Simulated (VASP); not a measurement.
# Pt (Pm-3m) in VASP: relaxation of cell and atoms with r2SCAN

Aim: the relaxation of cell and atoms of Pt with r2SCAN.

Everything below comes from runs of VASP 6.6.1. Logs are shortened: lines on timing, memory, paths and dates and some standing lists are left out, and cuts for length are marked.

## Step 1: The cell of the first run

The structure is cubic, space group Pm-3m (No. 221). Conventional cell: a = 2.536 Å, b = 2.536 Å, c = 2.536 Å, α = 90.00°, β = 90.00°, γ = 90.00°. Within 3.3 Å of Pt (site symmetry m-3m) lie 6 Pt at 2.54 Å.

This isn't the form of Pt at room conditions, which is fcc.

## Step 2: Relaxation of cell and atoms, r2SCAN, collinear spin

The input, POSCAR:

```
Pt
1.0
    2.5356188197      0.0000000000      0.0000000000
    0.0000000000      2.5356188197      0.0000000000
    0.0000000000      0.0000000000      2.5356188197
Pt
1
Direct
    0.0000000000      0.0000000000      0.0000000000
```

The input, INCAR.step1:

```
SYSTEM = Pt
PREC     = Accurate       ! precision mode
ENCUT    = 600            ! plane-wave cutoff, eV
ISMEAR   = -1             ! smearing method
SIGMA    = 0.05           ! smearing width, eV
LREAL    = .FALSE.        ! projectors in reciprocal space
LASPH    = .TRUE.         ! aspherical terms in the spheres
NELM     = 150            ! most SCF steps
ISPIN    = 2              ! spin polarisation
MAGMOM   = 1              ! initial moments
LMAXMIX  = 4              ! l up to which the mixer works
GGA      = PE             ! functional
ALGO     = Normal         ! electronic algorithm
EDIFF    = 1E-4           ! SCF threshold, eV
LWAVE    = .TRUE.         ! write WAVECAR
LCHARG   = .FALSE.        ! write CHGCAR
```

The input, INCAR.step2:

```
SYSTEM = Pt
PREC     = Accurate       ! precision mode
ENCUT    = 600            ! plane-wave cutoff, eV
EDIFF    = 1E-6           ! SCF threshold, eV
ISMEAR   = -1             ! smearing method
SIGMA    = 0.05           ! smearing width, eV
LREAL    = .FALSE.        ! projectors in reciprocal space
LASPH    = .TRUE.         ! aspherical terms in the spheres
NELM     = 150            ! most SCF steps
ALGO     = Normal         ! electronic algorithm
ISIF     = 3              ! what is computed and relaxed
LWAVE    = .FALSE.        ! write WAVECAR
LCHARG   = .FALSE.        ! write CHGCAR
ISPIN    = 2              ! spin polarisation
MAGMOM   = 1              ! initial moments
LORBIT   = 11             ! projections on sites
LMAXMIX  = 4              ! l up to which the mixer works
METAGGA  = R2SCAN         ! meta-GGA
LMIXTAU  = .TRUE.       
IBRION   = 2              ! ionic algorithm
NSW      = 80             ! ionic steps
EDIFFG   = -0.01          ! ionic threshold
ISTART   = 1
```

The input, KPOINTS:

```
Automatic mesh
0
G
  12 12 12
  0 0 0
```

Potentials or basis: VASP PAW PBE potentials, release 64 (Pt).

Launch:

```bash
> cat potpaw_PBE.64/Pt/POTCAR > POTCAR
> cp INCAR.step1 INCAR
> mpirun -np 1 vasp_std > vasp.out
> cp INCAR.step2 INCAR
> mpirun -np 1 vasp_std > vasp.out
```

OUTCAR:

```text
SYSTEM = Pt
   PREC = Accurate
   ENCUT = 600
   EDIFF = 1E-6
   ISMEAR = -1
   LREAL = .FALSE.
   LASPH = .TRUE.
   NELM = 150
   ISIF = 3
   ISPIN = 2
   LORBIT = 11
   METAGGA = R2SCAN
   IBRION = 2
   NSW = 80
   EDIFFG = -0.01
   ISTART = 1

 ion  position               nearest neighbor table
   1  0.000  0.000  0.000-

  LATTYP: Found a simple cubic cell.
 ALAT       =     2.5356188197

  Lattice vectors:

 A1 = (   2.5356188197,   0.0000000000,   0.0000000000)
 A2 = (   0.0000000000,   2.5356188197,   0.0000000000)
 A3 = (   0.0000000000,   0.0000000000,   2.5356188197)

Analysis of symmetry for initial positions (statically):
=====================================================================
 Subroutine PRICEL returns:
 Original cell was already a primitive cell.

 Routine SETGRP: Setting up the symmetry group for a
 simple cubic supercell.

 Subroutine GETGRP returns: Found 48 space group operations
 (whereof 48 operations were pure point group operations)
 out of a pool of 48 trial point group operations.

The static configuration has the point symmetry O_h .

Analysis of symmetry for dynamics (positions and initial velocities):
=====================================================================
 Subroutine PRICEL returns:
 Original cell was already a primitive cell.

 Routine SETGRP: Setting up the symmetry group for a
 simple cubic supercell.

 Subroutine GETGRP returns: Found 48 space group operations
 (whereof 48 operations were pure point group operations)
 out of a pool of 48 trial point group operations.

The dynamic configuration has the point symmetry O_h .

Analysis of structural, dynamic, and magnetic symmetry:
=====================================================================
 Subroutine PRICEL returns:
 Original cell was already a primitive cell.

 Routine SETGRP: Setting up the symmetry group for a
 simple cubic supercell.

 Subroutine GETGRP returns: Found 48 space group operations
 (whereof 48 operations were pure point group operations)
 out of a pool of 48 trial point group operations.

The overall configuration has the point symmetry O_h .

 Subroutine INISYM returns: Found 48 space group operations
 (whereof 48 operations are pure point group operations),
 and found     1 'primitive' translations

----------------------------------------------------------------------------------------

                                     Primitive cell

  volume of cell :      16.3024

  direct lattice vectors                    reciprocal lattice vectors
[... 117 lines left out ...]
 spin polarized calculation
  energy-cutoff  :      600.00
  volume of cell :       16.30
 maximum number of plane-waves:       560
   NGX = 11   NGY = 11   NGZ = 11

--------------------------------------- Ionic step        1  -------------------------------------------

 number of electron      10.0000000 magnetization       0.0000023

 number of electron      10.0000000 magnetization      -0.0000037

 Free energy of the ion-electron system (eV)
  ---------------------------------------------------
  ext. energy  EPLUGINS =         0.00000000
  ---------------------------------------------------
  free energy    TOTEN  =       -50.99469756 eV

  energy without entropy =      -50.98532607  energy(sigma->0) =      -50.99001181

------------------------ aborting loop because EDIFF is reached ----------------------------------------

  FORCE on cell =-STRESS in cart. coord.  units (eV):
  Direction    XX          YY          ZZ          XY          YZ          ZX
  --------------------------------------------------------------------------------------
  -------------------------------------------------------------------------------------
  Total        2.1410888      2.1410888      2.1410888     -0.0000000     -0.0000000      0.0000000
  in kB      210.4230748    210.4230748    210.4230748     -0.0000000     -0.0000000      0.0000000
  external PRESSURE =     210.4230748 kB  Pullay stress =       0.0000000 kB
[... 88 lines left out ...]
  FREE ENERGIE OF THE ION-ELECTRON SYSTEM (eV)
  ---------------------------------------------------
  free  energy   TOTEN  =       -51.0776509619 eV

  energy  without entropy=      -51.0675895575  energy(sigma->0) =      -51.07262026

[... ionic steps 4 to 14 ...]

--------------------------------------- Ionic step       15  -------------------------------------------

 number of electron      10.0000002 magnetization       0.0000000

------------------------ aborting loop because EDIFF is reached ----------------------------------------
[... 67 lines left out ...]
 number of electron      10.0000002 magnetization       0.0000000

 number of electron      10.0000002 magnetization      -0.0000000

 Free energy of the ion-electron system (eV)
  ---------------------------------------------------
  ext. energy  EPLUGINS =         0.00000000
  ---------------------------------------------------
  free energy    TOTEN  =       -51.07819978 eV

  energy without entropy =      -51.06819194  energy(sigma->0) =      -51.07319586

 E-fermi :   8.2407     XC(G=0): -13.2945

 val. band max:        8.2364808985   @ k =   0.0833   0.0833   0.0833
 cond. band min:       8.2482312320   @ k =   0.3333   0.2500   0.1667
 fundamental gap:      0.0117503335
 Fermi energy:         8.2407495147

 spin component 1

 k-point     1 :       0.0000    0.0000    0.0000
  band No.  band energies     occupation
      1      -0.4342      1.00000
      2       2.3070      1.00000
      3       2.3070      1.00000
      4       8.5726      0.00131
      5       8.5726      0.00131
      6       8.5726      0.00131
      7      24.3243      0.00000
      8      24.3243      0.00000
      9      24.3243      0.00000
     10      30.5218      0.00000
[... 287 lines left out ...]
 k-point    24 :       0.4167    0.3333    0.0000
  band No.  band energies     occupation
      1       2.8673      1.00000
      2       3.1756      1.00000
      3       6.7169      1.00000
      4       7.1427      1.00000
      5       7.2749      1.00000
      6      10.0668      0.00000
      7      15.2334      0.00000
      8      20.9334      0.00000
      9      24.9331      0.00000
     10      30.1843      0.00000

 [... further k-points ...]

 spin component 2

 k-point     1 :       0.0000    0.0000    0.0000
  band No.  band energies     occupation
      1      -0.4342      1.00000
      2       2.3070      1.00000
      3       2.3070      1.00000
      4       8.5726      0.00131
      5       8.5726      0.00131
      6       8.5726      0.00131
      7      24.3243      0.00000
      8      24.3243      0.00000
      9      24.3243      0.00000
     10      30.5218      0.00000
[... 327 lines left out ...]
  FREE ENERGIE OF THE ION-ELECTRON SYSTEM (eV)
  ---------------------------------------------------
  free  energy   TOTEN  =       -51.0781997837 eV

  energy  without entropy=      -51.0681919421  energy(sigma->0) =      -51.07319586

 reached required accuracy - stopping structural energy minimisation

 total charge

# of ion       s       p       d       tot
------------------------------------------
    1        0.720   0.463   8.074   9.257

 magnetization (x)

# of ion       s       p       d       tot
------------------------------------------
    1        0.000   0.000   0.000   0.000
```

Run time: 4.3 min. Hardware: 1 thread of Intel Xeon 6975P-C (Granite Rapids), shared host; peak memory 0.17 GiB.

Results:

* Free energy: -51.0782 eV
* Relaxed volume: 17.68 Å³/atom
* Relaxed cell: a = 2.605 Å, b = 2.605 Å, c = 2.605 Å, α = 90.00°, β = 90.00°, γ = 90.00°
* Space group after relaxing (to 0.1 Å): Pm-3m (No. 221)
* Energy gained by relaxing: 83.5 meV/atom
* Ionic steps: 17
* Pressure after relaxing: 0.1 GPa
* Band gap on the k mesh: zero (filled and empty bands overlap)
* Net moment: 0.00 μB per cell
* Valence electrons inside the program's atomic spheres: Pt 9.26

Step by step:
```tsv
step	energy change (eV)	largest force (eV/Å)	pressure (GPa)	volume (Å³)
1	0.0000	0.0000	21.04	16.30
2	0.3241	0.0000	-24.42	21.89
3	-0.0830	0.0000	-1.40	17.81
4	-0.0835	0.0000	-0.19	17.71
5	-0.0835	0.0000	0.15	17.68
6	-0.0835	0.0000	0.14	17.68
7	-0.0835	0.0000	0.14	17.68
8	-0.0835	0.0000	0.13	17.68
9	-0.0835	0.0000	0.13	17.68
10	-0.0835	0.0000	0.13	17.68
11	-0.0835	0.0000	0.13	17.68
12	-0.0835	0.0000	0.13	17.68
13	-0.0835	0.0000	0.13	17.68
14	-0.0835	0.0000	0.13	17.68
15	-0.0835	0.0000	0.12	17.68
16	-0.0835	0.0000	0.10	17.68
17	-0.0835	0.0000	0.07	17.68
```

Final structure:
```
CELL_PARAMETERS angstrom
2.60536 0.00000 0.00000
0.00000 2.60536 0.00000
0.00000 0.00000 2.60536
ATOMIC_POSITIONS crystal
Pt 0.00000 0.00000 0.00000
```

Caveat: the PAW data sets were made with another functional, which shifts forces and pressure a little; spin-orbit coupling is left out, which moves the levels of the heavy elements.
